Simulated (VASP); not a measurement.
# Cr in VASP: a series of runs

The runs below take Cr through relaxation of cell and atoms, single point, with PBE.

Program: VASP 6.6.1. These are calculated values, not measurements. Logs are shortened: lines on timing, memory, paths and dates and some standing lists are left out, and cuts for length are marked.

### 1 The cell of the first run

The structure is cubic, space group Im-3m (No. 229). The conventional cell has a = 2.850 Å, b = 2.850 Å, c = 2.850 Å, α = 90.00°, β = 90.00°, γ = 90.00°. Cr (site symmetry m-3m) has 14 Cr at 2.47 to 2.85 Å within 3.3 Å.

### 2 Relaxation of cell and atoms, PBE

Input file INCAR:

```
SYSTEM = Cr
PREC = Accurate
ENCUT = 600
EDIFF = 1E-6
ISMEAR = 0
SIGMA = 0.1
LREAL = .False.
LASPH = .True.
NELM = 80
ALGO = Normal
ISIF = 3
LWAVE = .False.
LCHARG = .False.
GGA = PE
IBRION = 2
NSW = 100
EDIFFG = -0.005
```

Input file KPOINTS:

```
Automatic mesh
0
Gamma
  20 20 20
  0 0 0
```

Input file POSCAR:

```
Cr
1.0
   -1.4248462202      1.4248462202      1.4248462202
    1.4248462202     -1.4248462202      1.4248462202
    1.4248462202      1.4248462202     -1.4248462202
Cr
1
Direct
    0.0000000000      0.0000000000      0.0000000000
```

Potentials or basis: VASP PAW PBE potentials, release 64 (Cr_pv).

Started as:

```sh
cat potpaw_PBE.64/Cr_pv/POTCAR > POTCAR
mpirun -np 1 vasp_std > vasp.out
```

OUTCAR:

```text
SYSTEM = Cr
   PREC = Accurate
   ENCUT = 600
   EDIFF = 1E-6
   ISMEAR = 0
   LREAL = .False.
   LASPH = .True.
   NELM = 80
   ISIF = 3
   GGA = PE
   IBRION = 2
   NSW = 100
   EDIFFG = -0.005

 ion  position               nearest neighbor table
   1  0.000  0.000  0.000-

  LATTYP: Found a body centered cubic cell.
 ALAT       =     2.8496924404

  Lattice vectors:

 A1 = (  -1.4248462202,   1.4248462202,   1.4248462202)
 A2 = (   1.4248462202,  -1.4248462202,   1.4248462202)
 A3 = (   1.4248462202,   1.4248462202,  -1.4248462202)

Analysis of symmetry for initial positions (statically):
=====================================================================
 Subroutine PRICEL returns:
 Original cell was already a primitive cell.

 Routine SETGRP: Setting up the symmetry group for a
 body centered cubic supercell.

 Subroutine GETGRP returns: Found 48 space group operations
 (whereof 48 operations were pure point group operations)
 out of a pool of 48 trial point group operations.

The static configuration has the point symmetry O_h .

Analysis of symmetry for dynamics (positions and initial velocities):
=====================================================================
 Subroutine PRICEL returns:
 Original cell was already a primitive cell.

 Routine SETGRP: Setting up the symmetry group for a
 body centered cubic supercell.

 Subroutine GETGRP returns: Found 48 space group operations
 (whereof 48 operations were pure point group operations)
 out of a pool of 48 trial point group operations.

The dynamic configuration has the point symmetry O_h .

 Subroutine INISYM returns: Found 48 space group operations
 (whereof 48 operations are pure point group operations),
 and found     1 'primitive' translations

----------------------------------------------------------------------------------------

                                     Primitive cell

  volume of cell :      11.5708

  direct lattice vectors                    reciprocal lattice vectors
    -1.424846220  1.424846220  1.424846220     0.000000000  0.350915062  0.350915062
     1.424846220 -1.424846220  1.424846220     0.350915062  0.000000000  0.350915062
     1.424846220  1.424846220 -1.424846220     0.350915062  0.350915062  0.000000000

  length of vectors
     2.467906046  2.467906046  2.467906046     0.496268840  0.496268840  0.496268840

  position of ions in fractional coordinates (direct lattice)
     0.000000000  0.000000000  0.000000000

  ion indices of the primitive-cell ions
   primitive index   ion index
                 1           1

----------------------------------------------------------------------------------------

 KPOINTS: Automatic mesh

Automatic generation of k-mesh.
 Grid dimensions read from file:
 generate k-points for:   20   20   20

 Generating k-lattice:

  Cartesian coordinates                     Fractional coordinates (reciprocal lattice)
     0.000000000  0.017545753  0.017545753     0.050000000  0.000000000  0.000000000
     0.017545753  0.000000000  0.017545753     0.000000000  0.050000000  0.000000000
     0.017545753  0.017545753  0.000000000     0.000000000  0.000000000  0.050000000

  Length of vectors
     0.024813442  0.024813442  0.024813442

  Shift w.r.t. Gamma in fractional coordinates (k-lattice)
     0.000000000  0.000000000  0.000000000

 Subroutine IBZKPT returns following result:
 ===========================================

 Found    256 irreducible k-points:

 Following reciprocal coordinates:
            Coordinates               Weight
  0.000000  0.000000  0.000000      1.000000
  0.050000  0.000000  0.000000     12.000000
  0.100000  0.000000  0.000000     12.000000
  0.150000  0.000000  0.000000     12.000000
  0.200000  0.000000  0.000000     12.000000
  0.250000  0.000000  0.000000     12.000000
[... 16 lines left out ...]
  0.200000  0.100000  0.000000     48.000000
  0.250000  0.100000  0.000000     48.000000
 [... further k-points ...]
   k-points           NKPTS =    256   k-points in BZ     NKDIM =    256   number of bands    NBANDS=     10
   number of dos      NEDOS =    301   number of ions     NIONS =      1
   total plane-waves  NPLWV =   8000
   dimension x,y,z NGX =    20 NGY =   20 NGZ =   20
   dimension x,y,z NGXF=    40 NGYF=   40 NGZF=   40
   ions per type =               1
   NGX,Y,Z   is equivalent  to a cutoff of  13.47, 13.47, 13.47 a.u.
   NGXF,Y,Z  is equivalent  to a cutoff of  26.95, 26.95, 26.95 a.u.
 SYSTEM =  Cr
   PREC   = accura    normal or accurate (medium, high low for compatibility)
   ISTART =      0    job   : 0-new  1-cont  2-samecut
   ICHARG =      2    charge: 1-file 2-atom 10-const
   ISPIN  =      1    spin polarized calculation?
   LNONCOLLINEAR =      F non collinear calculations
   LSORBIT =      F    spin-orbit coupling
   LASPH  =      T    aspherical Exc in radial PAW
   ENCUT  =  600.0 eV  44.10 Ry    6.64 a.u.   4.93  4.93  4.93*2*pi/ulx,y,z
   NELM   =     80;   NELMIN=  2; NELMDL= -5     # of ELM steps
   EDIFF  = 0.1E-05   stopping-criterion for ELM
   LREAL  =      F    real-space projection
   EDIFFG = -.5E-02   stopping-criterion for IOM
   NSW    =    100    number of steps for IOM
   IBRION =      2    ionic relax: 0-MD 1-quasi-New 2-CG
   NFREE  =      1    steps in history (QN), initial steepest desc. (CG)
   ISIF   =      3    stress and relaxation
   ISYM   =      2    0-nonsym 1-usesym 2-fastsym
   POTIM  = 0.5000    time-step for ionic-motion
   TEBEG  =    0.0;   TEEND  =   0.0 temperature during run
   PSTRESS=    0.0 pullay stress
   NELECT =      12.0000    total number of electrons
   NUPDOWN=      -1.0000    fix difference up-down
   EMIN   =  10.00;   EMAX   =-10.00  energy-range for DOS
   EFERMI =   0.00;   METHOD = LEGACY
   ISMEAR =     0;   SIGMA  =   0.10  broadening in eV -4-tet -1-fermi 0-gaus
   EFERMI_NEDOS =   21; number of points for ismear=-14 and -15
   IALGO  =     38    algorithm
   IMIX   =      4    mixing-type and parameters
     AMIX     =   0.40;   BMIX     =  1.00
     AMIX_MAG =   1.60;   BMIX_MAG =  1.00
  volume/ion in A,a.u.               =      11.57        78.08
  Fermi-wavevector in a.u.,A,eV,Ry     =   1.657094  3.131454 37.361080  2.745962
  Thomas-Fermi vector in A             =   2.744906
   LORBIT       =      0    0 simple, 1 ext, 2 COOP (PROOUT), +10 PAW based schemes
   GGA     = PE    functional components
   LHFCALC =     F    Hartree Fock is set to
   AEXX    =    0.0000 exact exchange contribution
   IVDW    =     0    specifies the selected vdW correction
   LEPSILON=     F    determine dielectric tensor
   LRPA    =     F    only Hartree local field effects (RPA)
 conjugate gradient relaxation of ions
 non-spin polarized calculation
 Gauss-broadening in eV      SIGMA  =   0.10
  energy-cutoff  :      600.00
  volume of cell :       11.57
 maximum number of plane-waves:       402
   NGX =  9   NGY =  9   NGZ =  9

--------------------------------------- Ionic step        1  -------------------------------------------

 number of electron      11.9999995 magnetization

 Free energy of the ion-electron system (eV)
  ---------------------------------------------------
  ext. energy  EPLUGINS =         0.00000000
  ---------------------------------------------------
  free energy    TOTEN  =        -9.51844715 eV

  energy without entropy =       -9.51499641  energy(sigma->0) =       -9.51672178

------------------------ aborting loop because EDIFF is reached ----------------------------------------

  FORCE on cell =-STRESS in cart. coord.  units (eV):
  Direction    XX          YY          ZZ          XY          YZ          ZX
  --------------------------------------------------------------------------------------
  -------------------------------------------------------------------------------------
  Total       -0.0769221     -0.0769221     -0.0769221      0.0000000      0.0000000      0.0000000
  in kB      -10.6511767    -10.6511767    -10.6511767      0.0000000      0.0000000      0.0000000
  external PRESSURE =     -10.6511767 kB  Pullay stress =       0.0000000 kB
[... 55 lines left out ...]
  energy  without entropy=       -9.5147436028  energy(sigma->0) =       -9.51644022

--------------------------------------- Ionic step        3  -------------------------------------------

 number of electron      11.9999996 magnetization

 Free energy of the ion-electron system (eV)
  ---------------------------------------------------
  ext. energy  EPLUGINS =         0.00000000
  ---------------------------------------------------
  free energy    TOTEN  =        -9.51860194 eV

  energy without entropy =       -9.51517224  energy(sigma->0) =       -9.51688709

 E-fermi :  11.0248     XC(G=0): -13.6873

 val. band max:       11.0201007483   @ k =   0.4500   0.1000   0.0000
 cond. band min:      11.0339310127   @ k =  -0.1500   0.2000   0.1000
 fundamental gap:      0.0138302644
 Fermi energy:        11.0247907199

 k-point     1 :       0.0000    0.0000    0.0000
  band No.  band energies     occupation
      1     -31.7165      2.00000
      2     -31.7164      2.00000
      3     -31.7164      2.00000
      4       3.1407      2.00000
      5      10.0926      2.00000
      6      10.0926      2.00000
      7      10.0926      2.00000
      8      12.1525      0.00000
      9      12.1525      0.00000
     10      18.1170      0.00000
[... 287 lines left out ...]
 k-point    24 :       0.2500    0.1000    0.0000
  band No.  band energies     occupation
      1     -32.3391      2.00000
      2     -31.9172      2.00000
      3     -31.7515      2.00000
      4       6.3339      2.00000
      5       9.0410      2.00000
      6       9.5641      2.00000
      7      11.7754      0.00000
      8      12.4320      0.00000
      9      12.7691      0.00000
     10      18.1158      0.00000

 [... further k-points ...]

------------------------ aborting loop because EDIFF is reached ----------------------------------------

  FORCE on cell =-STRESS in cart. coord.  units (eV):
  Direction    XX          YY          ZZ          XY          YZ          ZX
  --------------------------------------------------------------------------------------
  -------------------------------------------------------------------------------------
  Total        0.0017752      0.0017752      0.0017752      0.0000000      0.0000000     -0.0000000
  in kB        0.2468101      0.2468101      0.2468101      0.0000000      0.0000000     -0.0000000
  external PRESSURE =       0.2468101 kB  Pullay stress =       0.0000000 kB
[... 16 lines left out ...]
  FREE ENERGIE OF THE ION-ELECTRON SYSTEM (eV)
  ---------------------------------------------------
  free  energy   TOTEN  =        -9.5186019443 eV

  energy  without entropy=       -9.5151722426  energy(sigma->0) =       -9.51688709

 reached required accuracy - stopping structural energy minimisation
```

It took 36 s on 1 thread of Intel Xeon Platinum 8488C (Sapphire Rapids), shared host; peak memory 0.16 GiB.

Results:

| Property | Result |
| --- | --- |
| Free energy | -9.5186 eV |
| Relaxed volume | 11.52 Å³/atom |
| Relaxed cell | a = 2.465 Å, b = 2.465 Å, c = 2.465 Å, α = 109.47°, β = 109.47°, γ = 109.47° |
| Space group after relaxing (to 0.05 Å) | Im-3m (No. 229) |
| Energy gained by relaxing | 0.2 meV/atom |
| Ionic steps | 3 |
| Pressure after relaxing | 0.0 GPa |
| Band gap on the k mesh | zero (band 6 reaches 13.46 eV, above the bottom of band 7 at 10.09 eV) |

The path:
```csv
step,energy change (eV),largest force (eV/Å),pressure (GPa),volume (Å³)
1,0.0000,0.0000,-1.07,11.57
2,0.0003,0.0000,1.86,11.44
3,-0.0002,0.0000,0.02,11.52
```

Final structure:
```
Cr
1.0
    -1.42290    1.42290    1.42290
     1.42290   -1.42290    1.42290
     1.42290    1.42290   -1.42290
Cr
1
Cartesian
  0.0000 0.0000 0.0000
```

Caveat: the run has no spin polarisation. Spin polarisation is off, so any magnetic state and its effect on volume and gap are missing.

### 3 Single point, PBE (biaxial strain in the a-b plane: -4.0 %)

Input file INCAR:

```
SYSTEM = Cr
PREC = Accurate ; ENCUT = 520
EDIFF = 1E-6 ; ISMEAR = 0
SIGMA = 0.1 ; LREAL = .False.
LASPH = .True. ; NELM = 80
ALGO = Fast ; ISIF = 2
LWAVE = .False. ; LCHARG = .False.
GGA = PE ; NBANDS = 19
```

Input file KPOINTS:

```
regular mesh
0
Gamma
  18 18 18
  0 0 0
```

Input file POSCAR:

```
Cr
1.0
    2.7339168156      0.0000000000      0.0000000000
    0.0000000000      2.7339168156      0.0000000000
    0.0000000000      0.0000000000      2.9161779367
Cr
2
Direct
    0.0000000000      0.0000000000      0.0000000000
    0.5000000000      0.5000000000      0.5000000000
```

Potentials or basis: VASP PAW PBE potentials, release 64 (Cr_pv).

Started as:

```sh
cat potpaw_PBE.64/Cr_pv/POTCAR > POTCAR
mpirun -np 1 vasp_std > vasp.out
```

OUTCAR:

```text
SYSTEM = Cr
   PREC = Accurate
   ENCUT = 520
   EDIFF = 1E-6
   ISMEAR = 0
   LREAL = .False.
   LASPH = .True.
   NELM = 80
   ISIF = 2
   GGA = PE

 ion  position               nearest neighbor table
   1  0.000  0.000  0.000-   2 2.42   2 2.42   2 2.42   2 2.42   2 2.42   2 2.42   2 2.42   2 2.42

   2  0.500  0.500  0.500-   1 2.42   1 2.42   1 2.42   1 2.42   1 2.42   1 2.42   1 2.42   1 2.42

  LATTYP: Found a simple tetragonal cell.
 ALAT       =     2.7339168156
 C/A-ratio  =     1.0666666667

  Lattice vectors:

 A1 = (   2.7339168156,   0.0000000000,   0.0000000000)
 A2 = (   0.0000000000,   2.7339168156,   0.0000000000)
 A3 = (   0.0000000000,   0.0000000000,   2.9161779367)

Analysis of symmetry for initial positions (statically):
=====================================================================
 Subroutine PRICEL returns following result:

  LATTYP: Found a body centered tetragonal cell.
 ALAT       =     2.7339168156
 C/A-ratio  =     1.0666666667

  Lattice vectors:

 A1 = (  -1.3669584078,  -1.3669584078,  -1.4580889684)
 A2 = (   1.3669584078,   1.3669584078,  -1.4580889684)
 A3 = (   1.3669584078,  -1.3669584078,   1.4580889684)

[... 179 lines left out ...]
  energy without entropy =      -18.89174469  energy(sigma->0) =      -18.89561751

 E-fermi :  11.8465     XC(G=0): -14.0140

 val. band max:       11.8369146510   @ k =   0.2222   0.1111   0.1111
 cond. band min:      11.8490424386   @ k =   0.5000   0.1111   0.0556
 fundamental gap:      0.0121277877
 Fermi energy:        11.8464630486

 k-point     1 :       0.0000    0.0000    0.0000
  band No.  band energies     occupation
      1     -31.6586      2.00000
      2     -31.4981      2.00000
      3     -31.4981      2.00000
      4     -30.8221      2.00000
      5     -30.8022      2.00000
      6     -30.8022      2.00000
[... 505 lines left out ...]
      6     -30.9106      2.00000
[... 11 lines left out ...]
     18      17.7483      0.00000
     19      18.9815      0.00000

 [... further k-points ...]

------------------------ aborting loop because EDIFF is reached ----------------------------------------

  FORCE on cell =-STRESS in cart. coord.  units (eV):
  Direction    XX          YY          ZZ          XY          YZ          ZX
  --------------------------------------------------------------------------------------
  -------------------------------------------------------------------------------------
  Total        3.3974913      3.3974913      0.1378393      0.0000000      0.0000000     -0.0000000
  in kB      249.7378230    249.7378230     10.1320923      0.0000000      0.0000000     -0.0000000
  external PRESSURE =     169.8692461 kB  Pullay stress =       0.0000000 kB

 VOLUME and BASIS-vectors are now :
 -----------------------------------------------------------------------------
  energy-cutoff  :      520.00
  volume of cell :       21.80
      direct lattice vectors                 reciprocal lattice vectors
     2.733916816  0.000000000  0.000000000     0.365775577  0.000000000  0.000000000
     0.000000000  2.733916816  0.000000000     0.000000000  0.365775577  0.000000000
     0.000000000  0.000000000  2.916177937     0.000000000  0.000000000  0.342914603

 POSITION                                       TOTAL-FORCE (eV/Angst)
 -----------------------------------------------------------------------------------
      0.00000      0.00000      0.00000        -0.000000     -0.000000      0.000000
      1.36696      1.36696      1.45809         0.000000      0.000000     -0.000000
 -----------------------------------------------------------------------------------
    total drift:                               -0.000000      0.000000      0.000000

  FREE ENERGIE OF THE ION-ELECTRON SYSTEM (eV)
  ---------------------------------------------------
  free  energy   TOTEN  =       -18.8994903408 eV

  energy  without entropy=      -18.8917446871  energy(sigma->0) =      -18.89561751
```

stdout:

```text
POSCAR found type information on POSCAR Cr
 POSCAR found :  1 types and       2 ions
 scaLAPACK will be used
 LDA part: xc-table for (Slater+PW92), standard interpolation
 POSCAR, INCAR and KPOINTS ok, starting setup
 FFT: planning ... GRIDC
 FFT: planning ... GRID_SOFT
 FFT: planning ... GRID
 WAVECAR not read
 entering main loop
WARNING in EDDRMM: call to ZHEGV failed, returncode =   8  4     19
WARNING in EDDRMM: call to ZHEGV failed, returncode =   6  3     19
WARNING in EDDRMM: call to ZHEGV failed, returncode =   6  3     19
WARNING in EDDRMM: call to ZHEGV failed, returncode =   6  3     19
```

Run time: 2 min. Hardware: 1 thread of Intel Xeon Platinum 8488C (Sapphire Rapids), shared host; peak memory 0.28 GiB.

Results:

```
Free energy            : -18.8995 eV
Pressure               : 17.0 GPa
Band gap on the k mesh : zero (band 12 reaches 13.46 eV, above the bottom of band 13 at 11.33 eV)
```

Levels at points of the mesh, in eV from the Fermi level:
| k point | band 8 | band 9 | band 10 | band 11 | band 12 | band 13 | band 14 | band 15 | band 16 | band 17 |
| --- | --- | --- | --- | --- | --- | --- | --- | --- | --- | --- |
| (0.00, 0.00, 0.00) | -4.81 | -4.59 | -1.16 | -1.16 | -0.61 | 0.88 | 1.46 | 2.55 | 2.68 | 2.68 |
| (0.50, 0.00, 0.00) | -3.95 | -1.96 | -1.96 | -0.79 | -0.79 | -0.34 | -0.34 | 0.66 | 0.66 | 3.08 |
| (0.50, 0.50, 0.00) | -4.81 | -3.11 | -3.11 | 1.61 | 1.61 | 1.69 | 1.69 | 1.79 | 1.79 | 3.11 |
| (0.00, 0.00, 0.50) | -4.35 | -2.14 | -2.14 | -0.24 | -0.24 | -0.24 | -0.24 | 0.87 | 0.87 | 2.16 |
| (0.50, 0.00, 0.50) | -4.72 | -2.44 | -2.44 | 0.85 | 0.85 | 1.07 | 1.07 | 1.66 | 1.66 | 3.01 |
| (0.50, 0.50, 0.50) | -2.70 | -2.39 | -2.39 | -2.39 | -2.39 | 1.48 | 1.48 | 1.84 | 1.84 | 7.13 |

Caveat: the cell differs from its parent crystal (biaxial strain in the a-b plane: -4.0 %); the run has no spin polarisation.

(Continued in part 2 of 2.)
